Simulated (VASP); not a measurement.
# H24CO11 in VASP: single point with PBE+D3(BJ)

Aim: the single point of H24CO11 with PBE+D3(BJ).

Everything below comes from runs of VASP 6.6.1. Logs are shortened: lines on timing, memory, paths and dates and some standing lists are left out, and cuts for length are marked.

**1. The cell of the first run**

The cell holds a disordered packing, 36 atoms: a = 6.646 Å, b = 6.646 Å, c = 6.646 Å, α = 90.00°, β = 90.00°, γ = 90.00°.

**2. Single point, PBE+D3(BJ)**

INCAR

```
SYSTEM = H24CO11
  PREC = Accurate
  ENCUT = 520
  EDIFF = 1E-6
  ISMEAR = -1
  SIGMA = 0.02
  LREAL = Auto
  LASPH = .TRUE.
  NELM = 120
  ALGO = Normal
  ISIF = 2
  LWAVE = .FALSE.
  LCHARG = .TRUE.
  GGA = PE
  IVDW = 12
  LELF = .TRUE.
  LVHAR = .TRUE.
  NBANDS = 71
  GGA_COMPAT = .FALSE.
```

KPOINTS

```
regular mesh
0
G
  1 1 1
  0 0 0
```

POSCAR

```
H24CO11
1.0
    6.6463830000      0.0000000000      0.0000000000
    0.0000000000      6.6463830000      0.0000000000
    0.0000000000      0.0000000000      6.6463830000
O H C
11 24 1
Direct
    0.5938568391      0.0976922335      0.7476999144
    0.4436698878      0.5388946138      0.2092115366
    0.7156674540      0.7204219197     -0.0646216145
    0.1183049487      0.5218778394      0.9095322975
    0.0900038412      0.2209923804      0.1760807344
    0.2284550860      0.2782114723      0.5871464223
    0.6667385855      0.4722418193      0.6305685363
    0.2719072915      0.9683161503      0.9282341990
    0.4636958177      0.8750925127      0.4357407631
    0.6886001002      0.2091212619      0.2632108321
    0.0683529673      0.7823503400      0.5683692920
    0.5693623133      0.0176938344      0.6217065733
    0.7002154405      0.0195294192      0.8175123221
    0.5385786525      0.4198072847      0.2381596125
    0.5113006578      0.6164706428      0.1058921823
    0.8364700018      0.6428308450     -0.0529310454
    0.6522043644      0.6587492776     -0.1789093406
    0.1311991801      0.4376666226      1.0240306645
    0.2365948517      0.6169069703      0.9098332130
    0.1424233301      0.1155515714      0.0884842177
    0.1741398291      0.2364443939      0.2987790502
    0.1523535433      0.3327072785      0.6994631516
    0.3579089559      0.3485504823      0.6032454043
    0.8132092297      0.4856024698      0.6456293596
    0.6372639073      0.3359722123      0.6851847087
    0.4022187707      1.0164325468      0.8812462357
    0.2021701127      0.9325673829      0.8078529329
    0.3173004023      0.8999481372      0.4737915344
    0.4740473127      0.7478804637      0.3657478060
    0.6336378749      0.0678865482      0.2628346877
    0.8337015787      0.2078423708      0.2129127978
    0.0767936485      0.5600038397      0.3687720073
   -0.0245095716      0.8919738751      0.5951056387
   -0.1538882126      0.6954158375      0.3397186109
    0.0612363145      0.8021204917      0.2521371399
    0.0064997759      0.7000499369      0.3720519868
```

Potentials or basis: VASP PAW PBE potentials, release 64 (O, H, C).

On the command line:

```bash
$ cat potpaw_PBE.64/O/POTCAR potpaw_PBE.64/H/POTCAR potpaw_PBE.64/C/POTCAR > POTCAR
$ mpirun -np 1 vasp_gam > vasp.out
```

OUTCAR:

```text
SYSTEM = H24CO11
   PREC = Accurate
   ENCUT = 520
   EDIFF = 1E-6
   ISMEAR = -1
   LREAL = Auto
   LASPH = .TRUE.
   NELM = 120
   ISIF = 2
   GGA = PE
   IVDW = 12
 IVDW          = 12

 ion  position               nearest neighbor table
   1  0.594  0.098  0.748-  13 0.99  12 1.01
   2  0.444  0.539  0.209-  15 0.97  14 1.03
   3  0.716  0.720  0.935-  16 0.96  17 0.96
   4  0.118  0.522  0.910-  18 0.95  19 1.01
   5  0.090  0.221  0.176-  20 0.98  21 0.99
   6  0.228  0.278  0.587-  22 0.97  23 0.99
   7  0.667  0.472  0.631-  24 0.98  25 1.00
   8  0.272  0.968  0.928-  27 0.95  26 0.97
   9  0.464  0.875  0.436-  29 0.97  28 1.02
  10  0.689  0.209  0.263-  30 1.01  31 1.02
  11  0.068  0.782  0.568-  33 0.97  36 1.47
  12  0.569  0.018  0.622-   1 1.01
  13  0.700  0.020  0.818-   1 0.99
  14  0.539  0.420  0.238-   2 1.03
  15  0.511  0.616  0.106-   2 0.97
  16  0.836  0.643  0.947-   3 0.96
  17  0.652  0.659  0.821-   3 0.96
[... 16 lines left out ...]
  34  0.846  0.695  0.340-  36 1.09
  35  0.061  0.802  0.252-  36 1.11
  36  0.006  0.700  0.372-  32 1.04  34 1.09  35 1.11  11 1.47

  LATTYP: Found a simple cubic cell.
 ALAT       =     6.6463830000

  Lattice vectors:

 A1 = (   6.6463830000,   0.0000000000,   0.0000000000)
 A2 = (   0.0000000000,   6.6463830000,   0.0000000000)
 A3 = (   0.0000000000,   0.0000000000,   6.6463830000)

Analysis of symmetry for initial positions (statically):
=====================================================================
 Subroutine PRICEL returns:
 Original cell was already a primitive cell.

 Routine SETGRP: Setting up the symmetry group for a
 simple cubic supercell.

 Subroutine GETGRP returns: Found  1 space group operations
 (whereof  1 operations were pure point group operations)
 out of a pool of 48 trial point group operations.

The static configuration has the point symmetry C_1 .

Analysis of symmetry for dynamics (positions and initial velocities):
=====================================================================
 Subroutine PRICEL returns:
 Original cell was already a primitive cell.

 Routine SETGRP: Setting up the symmetry group for a
 simple cubic supercell.

 Subroutine GETGRP returns: Found  1 space group operations
 (whereof  1 operations were pure point group operations)
 out of a pool of 48 trial point group operations.

The dynamic configuration has the point symmetry C_1 .

 Subroutine INISYM returns: Found  1 space group operations
 (whereof  1 operations are pure point group operations),
 and found     1 'primitive' translations

----------------------------------------------------------------------------------------

                                     Primitive cell

  volume of cell :     293.6000

  direct lattice vectors                    reciprocal lattice vectors
     6.646383000  0.000000000  0.000000000     0.150457775  0.000000000  0.000000000
     0.000000000  6.646383000  0.000000000     0.000000000  0.150457775  0.000000000
     0.000000000  0.000000000  6.646383000     0.000000000  0.000000000  0.150457775

  length of vectors
     6.646383000  6.646383000  6.646383000     0.150457775  0.150457775  0.150457775

  position of ions in fractional coordinates (direct lattice)
     0.593856839  0.097692233  0.747699914
     0.443669888  0.538894614  0.209211537
     0.715667454  0.720421920  0.935378386
     0.118304949  0.521877839  0.909532298
     0.090003841  0.220992380  0.176080734
     0.228455086  0.278211472  0.587146422
[... 28 lines left out ...]
     0.061236315  0.802120492  0.252137140
     0.006499776  0.700049937  0.372051987

  ion indices of the primitive-cell ions
   primitive index   ion index
                 1           1
                 2           2
                 3           3
                 4           4
                 5           5
                 6           6
[... 28 lines left out ...]
                35          35
                36          36

----------------------------------------------------------------------------------------

 KPOINTS: regular mesh

Automatic generation of k-mesh.
 Grid dimensions read from file:
 generate k-points for:    1    1    1

 Generating k-lattice:

  Cartesian coordinates                     Fractional coordinates (reciprocal lattice)
     0.150457775  0.000000000  0.000000000     1.000000000  0.000000000  0.000000000
     0.000000000  0.150457775  0.000000000     0.000000000  1.000000000  0.000000000
     0.000000000  0.000000000  0.150457775     0.000000000  0.000000000  1.000000000

  Length of vectors
     0.150457775  0.150457775  0.150457775

  Shift w.r.t. Gamma in fractional coordinates (k-lattice)
     0.000000000  0.000000000  0.000000000

 Subroutine IBZKPT returns following result:
 ===========================================

 Found      1 irreducible k-points:

 Following reciprocal coordinates:
            Coordinates               Weight
  0.000000  0.000000  0.000000      1.000000
   k-points           NKPTS =      1   k-points in BZ     NKDIM =      1   number of bands    NBANDS=     71
   number of dos      NEDOS =    301   number of ions     NIONS =     36
   total plane-waves  NPLWV = 125000
   dimension x,y,z NGX =    50 NGY =   50 NGZ =   50
   dimension x,y,z NGXF=   100 NGYF=  100 NGZF=  100
   ions per type =              11  24   1
   NGX,Y,Z   is equivalent  to a cutoff of  12.51, 12.51, 12.51 a.u.
   NGXF,Y,Z  is equivalent  to a cutoff of  25.01, 25.01, 25.01 a.u.
 SYSTEM =  H24CO11
   PREC   = accura    normal or accurate (medium, high low for compatibility)
   ISTART =      0    job   : 0-new  1-cont  2-samecut
   ICHARG =      2    charge: 1-file 2-atom 10-const
   ISPIN  =      1    spin polarized calculation?
   LNONCOLLINEAR =      F non collinear calculations
   LSORBIT =      F    spin-orbit coupling
   LASPH  =      T    aspherical Exc in radial PAW
   ENCUT  =  520.0 eV  38.22 Ry    6.18 a.u.  12.36 12.36 12.36*2*pi/ulx,y,z
   NELM   =    120;   NELMIN=  2; NELMDL= -5     # of ELM steps
   EDIFF  = 0.1E-05   stopping-criterion for ELM
   LREAL  =      T    real-space projection
   EDIFFG = 0.1E-04   stopping-criterion for IOM
   NSW    =      0    number of steps for IOM
   IBRION =     -1    ionic relax: 0-MD 1-quasi-New 2-CG
   NFREE  =      0    steps in history (QN), initial steepest desc. (CG)
   ISIF   =      2    stress and relaxation
   ISYM   =      2    0-nonsym 1-usesym 2-fastsym
   POTIM  = 0.5000    time-step for ionic-motion
   TEBEG  =    0.0;   TEEND  =   0.0 temperature during run
   PSTRESS=    0.0 pullay stress
   NELECT =      94.0000    total number of electrons
   NUPDOWN=      -1.0000    fix difference up-down
   EMIN   =  10.00;   EMAX   =-10.00  energy-range for DOS
   EFERMI =   0.00;   METHOD = LEGACY
   ISMEAR =    -1;   SIGMA  =   0.02  broadening in eV -4-tet -1-fermi 0-gaus
   EFERMI_NEDOS =   21; number of points for ismear=-14 and -15
   IALGO  =     38    algorithm
   IMIX   =      4    mixing-type and parameters
     AMIX     =   0.40;   BMIX     =  1.00
     AMIX_MAG =   1.60;   BMIX_MAG =  1.00
  volume/ion in A,a.u.               =       8.16        55.04
  Fermi-wavevector in a.u.,A,eV,Ry     =   1.119950  2.116399 17.065634  1.254289
  Thomas-Fermi vector in A             =   2.256593
   LORBIT       =      0    0 simple, 1 ext, 2 COOP (PROOUT), +10 PAW based schemes
   GGA     = PE    functional components
   LHFCALC =     F    Hartree Fock is set to
   AEXX    =    0.0000 exact exchange contribution
   IVDW    =    12    specifies the selected vdW correction
   LEPSILON=     F    determine dielectric tensor
   LRPA    =     F    only Hartree local field effects (RPA)
 non-spin polarized calculation
  energy-cutoff  :      520.00
  volume of cell :      293.60
 maximum number of plane-waves:      3941
 NGX is ok and might be reduce to    50

 number of electron      93.9999988 magnetization

 Free energy of the ion-electron system (eV)
  ---------------------------------------------------
  ext. energy  EPLUGINS =         0.00000000
  ---------------------------------------------------
  free energy    TOTEN  =      -175.70788655 eV

  energy without entropy =     -175.70788655  energy(sigma->0) =     -175.70788655

 E-fermi :  -2.0462     XC(G=0):  -7.6967

 val. band max:       -2.5787096182   @ k =   0.0000   0.0000   0.0000
 cond. band min:       1.9829549890   @ k =   0.0000   0.0000   0.0000
 fundamental gap:      4.5616646072
 Fermi energy:        -2.0462337697

 k-point     1 :       0.0000    0.0000    0.0000
  band No.  band energies     occupation
      1     -22.1885      2.00000
      2     -21.9804      2.00000
      3     -21.6688      2.00000
      4     -21.5543      2.00000
      5     -21.3041      2.00000
      6     -21.0836      2.00000
[... 51 lines left out ...]
     58       7.3375      0.00000
     59       7.4508      0.00000
 [bands above 59 left out]

------------------------ aborting loop because EDIFF is reached ----------------------------------------

 Edisp (eV)   -1.53898

 E8    (eV) :    -0.3197

  FORCE on cell =-STRESS in cart. coord.  units (eV):
  Direction    XX          YY          ZZ          XY          YZ          ZX
  --------------------------------------------------------------------------------------
  -------------------------------------------------------------------------------------
  Total       0.03522     2.71088     5.24085    -1.51294     0.69085    -1.10117
  in kB       0.19220    14.79329    28.59933    -8.25615     3.76995    -6.00910
  external pressure =       14.53 kB  Pullay stress =        0.00 kB

 VOLUME and BASIS-vectors are now :
 -----------------------------------------------------------------------------
  energy-cutoff  :      520.00
  volume of cell :      293.60
      direct lattice vectors                 reciprocal lattice vectors
     6.646383000  0.000000000  0.000000000     0.150457775  0.000000000  0.000000000
     0.000000000  6.646383000  0.000000000     0.000000000  0.150457775  0.000000000
     0.000000000  0.000000000  6.646383000     0.000000000  0.000000000  0.150457775

 POSITION                                       TOTAL-FORCE (eV/Angst)
 -----------------------------------------------------------------------------------
      3.94700      0.64930      4.96950         0.952095     -0.621123      0.054212
      2.94880      3.58170      1.39050         0.440843     -1.046074      0.766627
      4.75660      4.78820      6.21688        -0.430061      1.621118      1.096998
      0.78630      3.46860      6.04510         0.397226      1.977666     -1.804339
      0.59820      1.46880      1.17030        -0.487113      0.749174      0.877937
      1.51840      1.84910      3.90240         0.759047     -0.110511     -0.664622
[... 28 lines left out ...]
      0.40700      5.33120      1.67580         0.362622     -0.378432      0.148929
      0.04320      4.65280      2.47280         0.117124      2.313348     -0.316582
 -----------------------------------------------------------------------------------
    total drift:                                0.010244      0.000756     -0.005509

  FREE ENERGIE OF THE ION-ELECTRON SYSTEM (eV)
  ---------------------------------------------------
  free  energy   TOTEN  =      -177.2468659178 eV

  energy  without entropy=     -177.2468659178  energy(sigma->0) =     -177.24686592
```

It took 56 s on 1 thread of Intel Xeon 8481C, shared host; peak memory 0.33 GiB.

Results:

```yaml
Free_energy: -177.2469 eV
Pressure: 1.5 GPa
Largest_force: 2.706 eV/Å
Band_gap_on_the_k_mesh: 4.56 eV
Dispersion_energy_per_atom: -0.043 eV
```

Forces in eV/Å, atoms in the order of the input:
```
O    0.952 -0.621  0.054
O    0.441 -1.046  0.767
O   -0.430  1.621  1.097
O    0.397  1.978 -1.804
O   -0.487  0.749  0.878
O    0.759 -0.111 -0.665
O    0.323  0.297  0.278
O   -0.632 -0.646  1.323
O   -1.004  2.119  1.057
O    0.495 -1.035 -0.520
O   -0.813  0.228 -0.539
H   -0.135 -0.023  0.009
H   -0.464  0.162 -0.032
H   -0.619  0.817 -0.328
H    0.613  0.129 -0.462
H    1.296 -0.441  0.198
H   -0.564 -0.727 -1.224
H    0.387 -1.254  1.694
H   -1.371 -0.904  0.178
H    0.831 -0.540 -0.361
H   -0.422 -0.204 -0.362
H   -0.229  0.477  0.490
H   -0.509 -0.261 -0.312
H   -0.426 -0.100 -0.280
H    0.328 -0.147 -0.058
H    0.652  0.554 -0.330
H   -0.429 -0.266 -0.813
H    1.409 -0.695 -0.490
H   -0.325 -1.376 -0.406
H    0.397  1.208  0.100
H   -0.945 -0.144  0.567
H    0.655 -1.645 -0.364
H   -0.110  0.188  0.021
H   -0.503 -0.277  0.806
H    0.363 -0.378  0.149
C    0.117  2.313 -0.317
```

Levels at points of the mesh, in eV from the valence-band top:
```tsv
k point	band 44	band 45	band 46	band 47	band 48	band 49	band 50	band 51
(0.00, 0.00, 0.00)	-0.48	-0.28	-0.15	0.00	4.56	6.86	7.53	7.77
```

Caveat: the k points lie up to 0.95 Å⁻¹ apart.
